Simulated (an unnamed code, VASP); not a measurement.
K in VASP and in the unnamed code

```
K
1.0
    -2.52419    2.52419    2.52419
     2.52419   -2.52419    2.52419
     2.52419    2.52419   -2.52419
K
1
Cartesian
  0.0000 0.0000 0.0000
```

Alike in both runs: task single point; functional LDA; k mesh 9 × 9 × 9; occupations gaussian, width 0.3 eV; no spin polarisation.

|  | VASP | unnamed code |
| --- | --- | --- |
| version | VASP 6.6.1 | unnamed code |
| potentials or method | VASP PAW LDA potentials, release 64 (K_sv), cutoff 520 eV | plane waves (420 eV) with PAW, scalar-relativistic |
| valence electrons in the cell | 9 | 9 |

|  | VASP | unnamed code | unnamed code less VASP |
| --- | --- | --- | --- |
| pressure (GPa) | 0.0 | 0.0 | +0.02 |

LDA's correlation is that of Perdew and Zunger in VASP and of Perdew and Wang (1992) in the unnamed code.

Run times:

|  | VASP | unnamed code |
| --- | --- | --- |
| wall time | not given | 0.46 s |
| run on | 1 core | 2 threads |
| processor | Intel Xeon 8259CL | Arm Neoverse V2 |
| launch command | `mpirun -np 1 vasp_std > vasp.out` | `dft run input.yaml --threads 2 --pin off --max-ram 5120MiB --backend cpu --events-out ev --progress --plain --runs-dir out` |

Each time is that of a single run on a shared host, so it is rough. A time includes anything else that the run computed. The unnamed code was a development build. These times show the scale of the cost.
